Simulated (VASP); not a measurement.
A run of VASP 6.6.1 is set up as follows.

The input POSCAR:

```
SnO2
1.0
    4.5701507755      0.0000000000      0.0000000000
    0.0000000000      4.5701507755      0.0000000000
    0.0000000000      0.0000000000      3.3039683021
Sn O
2 4
Direct
    0.0000000000      0.0000000000      0.0000000000
    0.5000000000      0.5000000000      0.5000000000
    0.3072751041      0.3072751041      0.0000000000
    0.1927248959      0.8072751041      0.5000000000
    0.8072751041      0.1927248959      0.5000000000
    0.6927248959      0.6927248959      0.0000000000
```

File INCAR.step1:

```
ALGO     = Normal         # electronic algorithm
EDIFF    = 1E-4           # SCF threshold, eV
ENCUT    = 520            # plane-wave cutoff, eV
GGA      = PE             # functional
GGA_COMPAT= F            
ISMEAR   = 0              # smearing method
KPAR     = 4            
LASPH    = T              # aspherical terms in the spheres
LCHARG   = F              # write CHGCAR
LNONCOLLINEAR= T              # non-collinear magnetism
LREAL    = F              # projectors in reciprocal space
LSORBIT  = T              # spin-orbit coupling
LWAVE    = T              # write WAVECAR
MAGMOM   = 0 0 0 0 0 0 0 0 0 0 0 0 0 0 0 0 0 0 # initial moments
NBANDS   = 68             # bands
NELM     = 150            # most SCF steps
PREC     = Accurate       # precision mode
SIGMA    = 0.01           # smearing width, eV
```

File INCAR.step2:

```
ALGO     = Normal         # electronic algorithm
EDIFF    = 1E-6           # SCF threshold, eV
ENCUT    = 520            # plane-wave cutoff, eV
GGA_COMPAT= F            
ISIF     = 2              # what is computed and relaxed
ISMEAR   = 0              # smearing method
ISTART   = 1            
KPAR     = 4            
LASPH    = T              # aspherical terms in the spheres
LCHARG   = F              # write CHGCAR
LMIXTAU  = T            
LNONCOLLINEAR= T              # non-collinear magnetism
LORBIT   = 11             # projections on sites
LORBMOM  = T            
LREAL    = F              # projectors in reciprocal space
LSORBIT  = T              # spin-orbit coupling
LWAVE    = F              # write WAVECAR
MAGMOM   = 0 0 0 0 0 0 0 0 0 0 0 0 0 0 0 0 0 0 # initial moments
METAGGA  = R2SCAN         # meta-GGA
NBANDS   = 68             # bands
NELM     = 150            # most SCF steps
PREC     = Accurate       # precision mode
SIGMA    = 0.01           # smearing width, eV
```

File KPOINTS:

```
k-points
0
Gamma
  6 6 8
```

Potentials or basis: VASP PAW PBE potentials, release 64 (Sn_d, O).

Command:

```bash
$ cat potpaw_PBE.64/Sn_d/POTCAR potpaw_PBE.64/O/POTCAR > POTCAR
$ cp INCAR.step1 INCAR
$ mpirun -np 4 vasp_ncl > vasp.out
$ cp INCAR.step2 INCAR
$ mpirun -np 4 vasp_ncl > vasp.out
```

Q: Estimate the pressure.

A: 10.9 GPa.

Q: Predict the net moment.

A: 0.00 μB per cell.

Stress tensor (GPa, compression positive):
```
15.68  0.00  0.00
 0.00 15.68  0.00
 0.00  0.00  1.42
```

Caveat: the cell differs from its parent crystal (epitaxial xy strain -4.0%); the stress differs along the axes, from 1 to 16 GPa; the structure was generated, so it needn't be the stable form of SnO2; the PAW data sets were made with another functional, which shifts forces and pressure a little.

The r2SCAN single point with spin-orbit coupling behind this (6 atoms in its input) took 21 min on 4 MPI ranks of virtual AMD Turin. The host was shared with other jobs.
